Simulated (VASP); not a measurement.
# Pt3C in VASP: further runs

Pt3C is run at these levels: PBEsol; tasks: single point.

Program: VASP 6.6.1. These are calculated values, not measurements. Logs are shortened: lines on timing, memory, paths and dates and some standing lists are left out, and cuts for length are marked.

### Step 1. The cell of the first run

The cell holds a slab with vacuum, 4 atoms: a = 2.770 Å, b = 2.770 Å, c = 21.551 Å, α = 90.00°, β = 90.00°, γ = 120.00°.

### Step 2. Single point, PBEsol, collinear spin

INCAR reads:

```
SYSTEM = Pt3C
  PREC = Accurate
  ENCUT = 520
  EDIFF = 1E-6
  ISMEAR = 0
  SIGMA = 0.1
  LREAL = .False.
  LASPH = .True.
  NELM = 200
  ALGO = Normal
  ISIF = 2
  LWAVE = .False.
  LCHARG = .False.
  ISPIN = 2
  MAGMOM = 0 0 0 2
  LORBIT = 11
  LMAXMIX = 4
  LDIPOL = .True.
  IDIPOL = 3
  DIPOL = 0.5 0.5 0.349
  GGA = PS
  NBANDS = 29
  GGA_COMPAT = .False.
  NELMDL = -8
```

KPOINTS reads:

```
Automatic mesh
0
Gamma
  12 12 1
  0 0 0
```

POSCAR reads:

```
Pt3C
1.0
    2.7704032192      0.0000000000      0.0000000000
   -1.3852016096      2.3992395665      0.0000000000
    0.0000000000      0.0000000000     21.5514481522
Pt C
3 1
Direct
    0.6666666667      0.3333333333      0.1856023768
    0.3333333333      0.6666666667      0.2911991443
    0.0000000000      0.0000000000      0.3967922755
    0.6666666667     -0.6666666667      0.5206818620
```

Potentials or basis: VASP PAW PBE potentials, release 64 (Pt, C).

Launch:

```bash
> cat potpaw_PBE.64/Pt/POTCAR potpaw_PBE.64/C/POTCAR > POTCAR
> mpirun -np 1 vasp_std > vasp.out
```

OUTCAR:

```text
SYSTEM = Pt3C
   PREC = Accurate
   ENCUT = 520
   EDIFF = 1E-6
   ISMEAR = 0
   LREAL = .False.
   LASPH = .True.
   NELM = 200
   ISIF = 2
   ISPIN = 2
   LORBIT = 11
   GGA = PS
   NELMDL = -8

 ion  position               nearest neighbor table
   1  0.667  0.333  0.186-   2 2.78   2 2.78   2 2.78
   2  0.333  0.667  0.291-   3 2.78   3 2.78   3 2.78   1 2.78   1 2.78   1 2.78
   3  0.000  0.000  0.397-   2 2.78   2 2.78   2 2.78
   4  0.667  0.333  0.521-

  LATTYP: Found a hexagonal cell.
 ALAT       =     2.7704032192
 C/A-ratio  =     7.7791738050

  Lattice vectors:

 A1 = (   2.7704032192,   0.0000000000,   0.0000000000)
 A2 = (  -1.3852016096,   2.3992395665,   0.0000000000)
 A3 = (   0.0000000000,   0.0000000000,  21.5514481522)

Analysis of symmetry for initial positions (statically):
=====================================================================
 Subroutine PRICEL returns:
 Original cell was already a primitive cell.

 Routine SETGRP: Setting up the symmetry group for a
 hexagonal supercell.

 Subroutine GETGRP returns: Found  6 space group operations
 (whereof  6 operations were pure point group operations)
 out of a pool of 24 trial point group operations.

The static configuration has the point symmetry C_3v.

Analysis of symmetry for dynamics (positions and initial velocities):
=====================================================================
 Subroutine PRICEL returns:
 Original cell was already a primitive cell.

 Routine SETGRP: Setting up the symmetry group for a
 hexagonal supercell.

 Subroutine GETGRP returns: Found  6 space group operations
 (whereof  6 operations were pure point group operations)
 out of a pool of 24 trial point group operations.

The dynamic configuration has the point symmetry C_3v.

Analysis of structural, dynamic, and magnetic symmetry:
=====================================================================
 Subroutine PRICEL returns:
 Original cell was already a primitive cell.

 Routine SETGRP: Setting up the symmetry group for a
 hexagonal supercell.

 Subroutine GETGRP returns: Found  6 space group operations
 (whereof  6 operations were pure point group operations)
 out of a pool of 24 trial point group operations.

The overall configuration has the point symmetry C_3v.

 Subroutine INISYM returns: Found  6 space group operations
 (whereof  6 operations are pure point group operations),
 and found     1 'primitive' translations

----------------------------------------------------------------------------------------

                                     Primitive cell

  volume of cell :     143.2495

  direct lattice vectors                    reciprocal lattice vectors
     2.770403219  0.000000000  0.000000000     0.360958287  0.208399364  0.000000000
    -1.385201610  2.399239566  0.000000000     0.000000000  0.416798728  0.000000000
     0.000000000  0.000000000 21.551448152     0.000000000  0.000000000  0.046400594

  length of vectors
     2.770403219  2.770403219 21.551448152     0.416798728  0.416798728  0.046400594

  position of ions in fractional coordinates (direct lattice)
     0.666666667  0.333333333  0.185602377
     0.333333333  0.666666667  0.291199144
     0.000000000  0.000000000  0.396792275
     0.666666667  0.333333333  0.520681862

  ion indices of the primitive-cell ions
   primitive index   ion index
                 1           1
                 2           2
                 3           3
                 4           4

----------------------------------------------------------------------------------------

 KPOINTS: Automatic mesh

Automatic generation of k-mesh.
 Grid dimensions read from file:
 generate k-points for:   12   12    1

 Generating k-lattice:

  Cartesian coordinates                     Fractional coordinates (reciprocal lattice)
     0.030079857  0.017366614  0.000000000     0.083333333 -0.000000000  0.000000000
     0.000000000  0.034733227  0.000000000     0.000000000  0.083333333  0.000000000
     0.000000000  0.000000000  0.046400594     0.000000000  0.000000000  1.000000000

  Length of vectors
     0.034733227  0.034733227  0.046400594

  Shift w.r.t. Gamma in fractional coordinates (k-lattice)
     0.000000000  0.000000000  0.000000000

 Subroutine IBZKPT returns following result:
 ===========================================

 Found     19 irreducible k-points:

 Following reciprocal coordinates:
            Coordinates               Weight
  0.000000  0.000000  0.000000      1.000000
  0.083333  0.000000  0.000000      6.000000
  0.166667  0.000000  0.000000      6.000000
  0.250000  0.000000  0.000000      6.000000
  0.333333  0.000000  0.000000      6.000000
  0.416667  0.000000  0.000000      6.000000
[... 11 lines left out ...]
  0.333333  0.250000  0.000000     12.000000
  0.333333  0.333333  0.000000      2.000000
   k-points           NKPTS =     19   k-points in BZ     NKDIM =     19   number of bands    NBANDS=     29
   number of dos      NEDOS =    301   number of ions     NIONS =      4
   total plane-waves  NPLWV =  92160
   dimension x,y,z NGX =    24 NGY =   24 NGZ =  160
   dimension x,y,z NGXF=    48 NGYF=   48 NGZF=  320
   ions per type =               3   1
   NGX,Y,Z   is equivalent  to a cutoff of  14.40, 14.40, 12.34 a.u.
   NGXF,Y,Z  is equivalent  to a cutoff of  28.80, 28.80, 24.68 a.u.
 SYSTEM =  Pt3C
   PREC   = accura    normal or accurate (medium, high low for compatibility)
   ISTART =      0    job   : 0-new  1-cont  2-samecut
   ICHARG =      2    charge: 1-file 2-atom 10-const
   ISPIN  =      2    spin polarized calculation?
   LNONCOLLINEAR =      F non collinear calculations
   LSORBIT =      F    spin-orbit coupling
   LASPH  =      T    aspherical Exc in radial PAW
   ENCUT  =  520.0 eV  38.22 Ry    6.18 a.u.   5.15  5.15 40.07*2*pi/ulx,y,z
   NELM   =    200;   NELMIN=  2; NELMDL= -8     # of ELM steps
   EDIFF  = 0.1E-05   stopping-criterion for ELM
   LREAL  =      F    real-space projection
   EDIFFG = 0.1E-04   stopping-criterion for IOM
   NSW    =      0    number of steps for IOM
   IBRION =     -1    ionic relax: 0-MD 1-quasi-New 2-CG
   NFREE  =      0    steps in history (QN), initial steepest desc. (CG)
   ISIF   =      2    stress and relaxation
   ISYM   =      2    0-nonsym 1-usesym 2-fastsym
   POTIM  = 0.5000    time-step for ionic-motion
   TEBEG  =    0.0;   TEEND  =   0.0 temperature during run
   PSTRESS=    0.0 pullay stress
   NELECT =      34.0000    total number of electrons
   NUPDOWN=      -1.0000    fix difference up-down
   EMIN   =  10.00;   EMAX   =-10.00  energy-range for DOS
   EFERMI =   0.00;   METHOD = LEGACY
   ISMEAR =     0;   SIGMA  =   0.10  broadening in eV -4-tet -1-fermi 0-gaus
   EFERMI_NEDOS =   21; number of points for ismear=-14 and -15
   IALGO  =     38    algorithm
   IMIX   =      4    mixing-type and parameters
     AMIX     =   0.40;   BMIX     =  1.00
     AMIX_MAG =   1.60;   BMIX_MAG =  1.00
  volume/ion in A,a.u.               =      35.81       241.67
  Fermi-wavevector in a.u.,A,eV,Ry     =   1.013608  1.915442 13.978647  1.027402
  Thomas-Fermi vector in A             =   2.146787
   LORBIT       =     11    0 simple, 1 ext, 2 COOP (PROOUT), +10 PAW based schemes
   GGA     = PS    functional components
   LHFCALC =     F    Hartree Fock is set to
   AEXX    =    0.0000 exact exchange contribution
   IVDW    =     0    specifies the selected vdW correction
   LEPSILON=     F    determine dielectric tensor
   LRPA    =     F    only Hartree local field effects (RPA)
 spin polarized calculation
 Gauss-broadening in eV      SIGMA  =   0.10
  energy-cutoff  :      520.00
  volume of cell :      143.25
 maximum number of plane-waves:      3879
 NGX is ok and might be reduce to    24
   NGX = 11   NGY = 11   NGZ = 81

 number of electron      34.0000002 magnetization       0.0001985

 dipolmoment           0.000000      0.000000     -0.000078 electrons x Angstroem

 number of electron      34.0000002 magnetization      -0.0001710

 dipolmoment           0.000000      0.000000      0.000290 electrons x Angstroem

 Free energy of the ion-electron system (eV)
  ---------------------------------------------------
  ext. energy  EPLUGINS =         0.00000000
  ---------------------------------------------------
  free energy    TOTEN  =       -23.09360818 eV

  energy without entropy =      -23.05499464  energy(sigma->0) =      -23.07430141

 E-fermi :   0.0730     XC(G=0):  -6.1172

 val. band max:        0.0693340037   @ k =   0.2500   0.0000   0.0000
 cond. band min:       0.0746343336   @ k =   0.3333   0.0833   0.0000
 fundamental gap:      0.0053003298
 Fermi energy:         0.0730065181

 spin component 1

 k-point     1 :       0.0000    0.0000    0.0000
  band No.  band energies     occupation
      1     -10.3865      1.00000
      2      -9.1791      1.00000
      3      -7.4358      1.00000
      4      -6.9616      1.00000
      5      -3.6553      1.00000
      6      -3.4740      1.00000
[... 21 lines left out ...]
     28       9.7583      0.00000
     29      11.4072      0.00000

 k-point     2 :       0.0833    0.0000    0.0000
  band No.  band energies     occupation
      1     -10.2535      1.00000
      2      -8.9414      1.00000
      3      -7.1916      1.00000
      4      -6.7268      1.00000
      5      -3.7424      1.00000
      6      -3.6519      1.00000
[... 21 lines left out ...]
     28       9.8789      0.00000
     29      11.5478      0.00000

 k-point     3 :       0.1667    0.0000    0.0000
  band No.  band energies     occupation
      1      -9.8692      1.00000
      2      -8.2785      1.00000
      3      -6.5561      1.00000
      4      -6.1196      1.00000
      5      -4.2093      1.00000
      6      -3.9784      1.00000
[... 477 lines left out ...]
      4      -4.9504      1.00000
      5      -4.6280      1.00000
      6      -4.1688      1.00000
[... 21 lines left out ...]
     28      11.5004      0.00000
     29      11.8339      0.00000

 k-point    19 :       0.3333    0.3333    0.0000
  band No.  band energies     occupation
      1      -6.9822      1.00000
      2      -5.1497      1.00000
      3      -5.0452      1.00000
      4      -5.0215      1.00000
      5      -4.4424      1.00000
      6      -4.4077      1.00000
[... 21 lines left out ...]
     28      10.3373      0.00000
     29      12.7639      0.00000
 Fermi energy:         0.0730065181

 spin component 2

 k-point     1 :       0.0000    0.0000    0.0000
  band No.  band energies     occupation
      1     -10.3864      1.00000
      2      -9.1791      1.00000
      3      -7.4359      1.00000
      4      -6.9616      1.00000
      5      -3.6554      1.00000
      6      -3.4741      1.00000
[... 21 lines left out ...]
     28       9.7758      0.00000
     29      11.4265      0.00000

 k-point     2 :       0.0833    0.0000    0.0000
  band No.  band energies     occupation
      1     -10.2534      1.00000
      2      -8.9414      1.00000
      3      -7.1916      1.00000
      4      -6.7269      1.00000
      5      -3.7424      1.00000
      6      -3.6520      1.00000
[... 21 lines left out ...]
     28       9.8966      0.00000
     29      11.5675      0.00000

 k-point     3 :       0.1667    0.0000    0.0000
  band No.  band energies     occupation
      1      -9.8691      1.00000
      2      -8.2786      1.00000
      3      -6.5561      1.00000
      4      -6.1196      1.00000
      5      -4.2094      1.00000
      6      -3.9785      1.00000
[... 478 lines left out ...]
      5      -4.6280      1.00000
      6      -4.1689      1.00000
[... 21 lines left out ...]
     28      11.5015      0.00000
     29      11.8364      0.00000

 k-point    19 :       0.3333    0.3333    0.0000
  band No.  band energies     occupation
      1      -6.9821      1.00000
      2      -5.1498      1.00000
      3      -5.0452      1.00000
      4      -5.0215      1.00000
      5      -4.4424      1.00000
      6      -4.4078      1.00000
[... 21 lines left out ...]
     28      10.3373      0.00000
     29      12.7643      0.00000

------------------------ aborting loop because EDIFF is reached ----------------------------------------

 vacuum level on the upper side and lower side of the slab       (xc-potential included)         0.022        -0.041

  FORCE on cell =-STRESS in cart. coord.  units (eV):
  Direction    XX          YY          ZZ          XY          YZ          ZX
  --------------------------------------------------------------------------------------
  -------------------------------------------------------------------------------------
  Total       -7.9177766     -7.9177766     -4.1118243      0.0000000      0.0000000      0.0000000
  in kB      -88.5565671    -88.5565671    -45.9887995      0.0000000      0.0000000      0.0000000
  external PRESSURE =     -74.3673113 kB  Pullay stress =       0.0000000 kB

 VOLUME and BASIS-vectors are now :
 -----------------------------------------------------------------------------
  energy-cutoff  :      520.00
  volume of cell :      143.25
      direct lattice vectors                 reciprocal lattice vectors
     2.770403219  0.000000000  0.000000000     0.360958287  0.208399364  0.000000000
    -1.385201610  2.399239566  0.000000000     0.000000000  0.416798728  0.000000000
     0.000000000  0.000000000 21.551448152     0.000000000  0.000000000  0.046400594

 POSITION                                       TOTAL-FORCE (eV/Angst)
 -----------------------------------------------------------------------------------
      1.38520      0.79975      4.00000        -0.000000     -0.000000      0.018360
     -0.00000      1.59949      6.27576         0.000000      0.000000      0.124362
      0.00000      0.00000      8.55145         0.000000     -0.000000      1.244441
      1.38520      0.79975     11.22145         0.000000      0.000000     -1.387164
 -----------------------------------------------------------------------------------
    total drift:                               -0.000000     -0.000000      0.000168

  FREE ENERGIE OF THE ION-ELECTRON SYSTEM (eV)
  ---------------------------------------------------
  free  energy   TOTEN  =       -23.0936081782 eV

  energy  without entropy=      -23.0549946387  energy(sigma->0) =      -23.07430141

 vacuum level on the upper side and lower side of the slab         5.957         5.873

 total charge

# of ion       s       p       d       tot
------------------------------------------
    1        0.633   0.475   7.998   9.106
    2        0.618   0.596   8.022   9.237
    3        0.609   0.500   7.980   9.089
    4        1.065   0.836   0.000   1.901
--------------------------------------------------
tot          2.925   2.408  24.000  29.332

 magnetization (x)

# of ion       s       p       d       tot
------------------------------------------
    1       -0.000   0.000  -0.000  -0.000
    2        0.000   0.000  -0.000  -0.000
    3       -0.000   0.000  -0.000  -0.000
    4        0.000   0.000   0.000   0.000
--------------------------------------------------
tot          0.000   0.000  -0.000  -0.000
```

Wall time 18 min (1 thread of Intel Xeon 8259CL, shared host); peak memory 0.42 GiB.

What came out:

| Quantity | Value |
| --- | --- |
| Free energy | -23.0936 eV |
| Largest force | 1.387 eV/Å |
| Band gap on the k mesh | zero (filled and empty bands overlap) |
| Net moment | 0.00 μB per cell |
| Valence electrons inside the program's atomic spheres | Pt 9.11, 9.24, 9.09; C 1.90 |

Forces in eV/Å, atoms in the order of the input:
```
Pt   0.000  0.000  0.018
Pt   0.000  0.000  0.124
Pt   0.000  0.000  1.244
C    0.000  0.000 -1.387
```

Caveat: the PAW data sets were made with another functional, which shifts forces and pressure a little; spin-orbit coupling is left out, which moves the levels of the heavy elements.

### Step 3. Single point, PBEsol, collinear spin

INCAR reads:

```
SYSTEM = Pt3C
ALGO     = Normal         ! electronic algorithm
DIPOL    = 0.5 0.5 0.362
EDIFF    = 1E-6           ! SCF threshold, eV
ENCUT    = 520            ! plane-wave cutoff, eV
GGA      = PS             ! functional
GGA_COMPAT= .False.      
IDIPOL   = 3            
ISIF     = 2              ! what is computed and relaxed
ISMEAR   = 0              ! smearing method
ISPIN    = 2              ! spin polarisation
LASPH    = .True.         ! aspherical terms in the spheres
LCHARG   = .False.        ! write CHGCAR
LDIPOL   = .True.       
LMAXMIX  = 4              ! l up to which the mixer works
LORBIT   = 11             ! projections on sites
LREAL    = .False.        ! projectors in reciprocal space
LWAVE    = .False.        ! write WAVECAR
MAGMOM   = 0 0 0 2        ! initial moments
NBANDS   = 29             ! bands
NELM     = 200            ! most SCF steps
NELMDL   = -8           
PREC     = Accurate       ! precision mode
SIGMA    = 0.1            ! smearing width, eV
```

KPOINTS reads:

```
k-points
0
Gamma
  12 12 1
  0 0 0
```

Edit POSCAR of step 2 so:

```diff
@@ -11,2 +11,2 @@
     0.0000000000      0.0000000000      0.3967922755
-    0.6666666667     -0.6666666667      0.5206818620
+    0.6666666667     -0.6666666667      0.5763625750
```

Potentials or basis: VASP PAW PBE potentials, release 64 (Pt, C).

Launch:

```bash
> cat potpaw_PBE.64/Pt/POTCAR potpaw_PBE.64/C/POTCAR > POTCAR
> mpirun -np 1 vasp_std > vasp.out
```

It took 26 min on 1 thread of Intel Xeon 8259CL, shared host; peak memory 0.43 GiB.

Results (log left out):

| Quantity | Value |
| --- | --- |
| Free energy | -22.2704 eV |
| Largest force | 0.205 eV/Å |
| Net moment | 0.05 μB per cell |
| Site moments | Pt +0.01, +0.02 (each value once); C -0.00 μB |
| Valence electrons inside the program's atomic spheres | Pt 9.11, 9.23, 9.10; C 1.90 |

Forces on the atoms (eV/Å):
```
Pt   0.000  0.000  0.040
Pt   0.000  0.000 -0.001
Pt   0.000  0.000  0.165
C    0.000  0.000 -0.205
```

Levels at points of the mesh, in eV from the Fermi level:
Spin up:
```tsv
k point	band 16	band 17	band 18	band 19	band 20	band 21
(0.00, 0.00, 0.00)	-0.69	-0.69	-0.45	0.00	0.00	1.00
(0.50, 0.00, 0.00)	0.58	0.63	0.82	1.15	2.24	2.87
```
Spin down:
| k point | band 16 | band 17 | band 18 | band 19 | band 20 | band 21 |
| --- | --- | --- | --- | --- | --- | --- |
| (0.00, 0.00, 0.00) | -0.68 | -0.68 | -0.44 | 0.01 | 0.01 | 1.00 |
| (0.50, 0.00, 0.00) | 0.59 | 0.64 | 0.81 | 1.15 | 2.23 | 2.88 |

Caveat: the PAW data sets were made with another functional, which shifts forces and pressure a little; spin-orbit coupling is left out, which moves the levels of the heavy elements.
